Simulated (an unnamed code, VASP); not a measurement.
Two plane-wave programs on BaTe

```
Ba Te
1.0
     0.00000    3.53239    3.53239
     3.67439    0.00000    3.53239
     3.67439    3.53239    0.00000
Ba Te
1 1
Direct
  0.00000 0.00000 0.00000
  0.50000 0.50000 0.50000
```

Change from the starting cell: uniaxial_x strain +4.0%.

Alike in both runs: task single point; functional HSE06; k mesh 4 × 4 × 4; no spin polarisation.

|  | VASP | unnamed code |
| --- | --- | --- |
| version | VASP 6.6.1 | unnamed code |
| potentials or method | VASP PAW PBE potentials, release 64 (Ba_sv, Te) | plane waves, PAW |
| plane-wave cutoff (eV) | 520 | 420 |
| occupations | gaussian, width 0.01 eV | fixed |
| valence electrons in the cell | 16 | 26 |

```tsv
	VASP	unnamed code	unnamed code less VASP
gap on the k mesh at the Fermi level (eV)	2.36	2.40	+0.046
pressure (GPa)	-1.0	-1.2	-0.17
traceless stress, the component that is largest in VASP (GPa)	-1.20	-1.14	+0.061
```

VASP's potentials hold 16 valence electrons a cell and the unnamed code's 26, so a difference there can come from the potentials and not from the codes. The unnamed code's warnings: stress exchange threshold loose, stress scf threshold loose.

Neither program's run includes spin-orbit coupling.
